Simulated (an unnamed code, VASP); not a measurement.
MgMnV4O12 in VASP and in the unnamed code

```
CELL_PARAMETERS angstrom
4.96693 0.00000 0.00000
-0.02260 5.29979 0.00000
-0.11211 -0.84549 7.68464
ATOMIC_POSITIONS crystal
Mg 0.49969 0.92953 0.28385
Mn 0.00219 0.41615 0.28893
V 0.00682 0.98479 0.98726
V 0.49793 0.52859 0.53411
V 0.00630 0.01696 0.53266
V 0.51026 0.48117 0.98925
O 0.28469 0.23509 0.41519
O 0.10837 0.02590 0.74173
O 0.30834 0.85062 0.04945
O 0.19126 0.71515 0.40950
O 0.81138 0.73035 0.93084
O 0.39543 0.53754 0.73974
O 0.65225 0.55335 0.21037
O 0.20078 0.34919 0.04455
O 0.78532 0.33218 0.52728
O 0.69255 0.22597 0.92193
O 0.86840 0.07107 0.21354
O 0.67207 0.83153 0.51789
```

Alike in both runs: task electric field gradients; functional PBE; k mesh 5 × 4 × 3; occupations fermi-dirac, width 0.02 eV; collinear spin; Hubbard terms Mn d U = 2.9 eV.

```csv
,VASP,unnamed code
version,VASP 6.6.1,unnamed code
potentials or method,"VASP PAW PBE potentials, release 64 (Mg, Mn_pv, V_sv, O)","plane-wave PAW, scalar-relativistic"
plane-wave cutoff (eV),520,420
valence electrons in the cell,139,149
```

The unnamed code gave:

| Quantity | Value |
| --- | --- |
| pressure (GPa) | -5.1 |
| traceless stress, the component that is largest in VASP (GPa) | 0.50 |
| rms of the force components (eV/Å) | 0.494 |
| net moment per atom (μB) | 0.28 |
| size of the moment on the site where the two differ most (μB) | 3.47 |
| size of Vzz on the site where it differs most (V/Å²) | 50.6 |

Task: What did VASP give for the same quantities?

Result: Pressure (GPa): -4.5; traceless stress, the component that is largest in VASP (GPa): 0.50; rms of the force components (eV/Å): 0.413; net moment per atom (μB): 0.28; size of the moment on the site where the two differ most (μB): 3.91; size of Vzz on the site where it differs most (V/Å²): 39.7.

Site moments also hang on the region over which each program counts them. The programs project onto different local orbitals, so the same U acts differently, and such runs can settle in different states. Atom by atom the forces differ by 0.089 eV/Å (rms over components). VASP's potentials hold 139 valence electrons a cell and the unnamed code's 149, so a difference there can come from the potentials and not from the codes.

Run times:

- unnamed code: 5.5 min of wall time on 2 threads of an Intel Xeon at 2.5 GHz (Skylake/Cascade Lake), started by `dft run input.yaml --threads 2 --pin off --max-ram 5120MiB --backend cpu --events-out ev --progress --plain --runs-dir out`.

Each time is that of a single run on a shared host, so it is rough. A run may also have computed things that aren't shown. The unnamed code was a development build.
